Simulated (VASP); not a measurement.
Wanted: the native input for a VASP 6.6.1 run.

```yaml
Task: single point
Functional: PBEsol
Potentials_or_basis: VASP PAW PBE potentials, release 64 (Si, C)
Cutoff: 520 eV
k_mesh: 10 × 10 × 2
Occupations: fermi-dirac, width 0.05 eV
Spin: no spin polarisation
Dipole_correction: no
Further_INCAR_settings: ALGO = Normal; EDIFF = 1e-06; NBANDS = 36
```

The structure of SiC lies in POSCAR:

```
SiC
1.0
    3.1557016854      0.0000000000      0.0000000000
   -1.5778508427      2.7329178263      0.0000000000
    0.0000000000      0.0000000000     15.4675265161
Si C
6 6
Direct
    0.6666666667      0.3333333333      0.4583000000
    0.3333333333      0.6666666667      0.9583000000
    0.6666666667      0.3333333333      0.7917000000
    0.3333333333      0.6666666667      0.2917000000
    0.0000000000      0.0000000000      0.6250000000
    0.0000000000      0.0000000000      0.1250000000
    0.6666666667      0.3333333333      0.3333000000
    0.3333333333      0.6666666667      0.8333000000
    0.6666666667      0.3333333333      0.6667000000
    0.3333333333      0.6666666667      0.1667000000
    0.0000000000      0.0000000000      0.5000000000
    0.0000000000      0.0000000000      0.0000000000
```

The input as run:

INCAR

```
ALGO = Normal
EDIFF = 1E-6
ENCUT = 520
GGA = PS
ISIF = 2
ISMEAR = -1
LASPH = True
LCHARG = True
LELF = True
LREAL = False
LVHAR = True
LWAVE = False
NBANDS = 36
NELM = 100
PREC = Accurate
SIGMA = 0.05
```

KPOINTS

```
k-points
0
Gamma
  10 10 2
```

Potentials or basis: VASP PAW PBE potentials, release 64 (Si, C).

The run is started by

```console
$ cat potpaw_PBE.64/Si/POTCAR potpaw_PBE.64/C/POTCAR > POTCAR
$ mpirun -np 1 vasp_std > vasp.out
```

It gave:

The pressure is -13.7 GPa, the largest force is 0.134 eV/Å and the band gap on the k mesh is 1.92 eV (least direct gap 3.00 eV).

Caveat: the cell stands under tension; the PAW data sets were made with another functional, which shifts forces and pressure a little.

Wall time 99 s on 1 thread of Intel(R) Xeon(R) Platinum 8488C (Sapphire Rapids), on a shared host, peak memory 0.29 GiB.
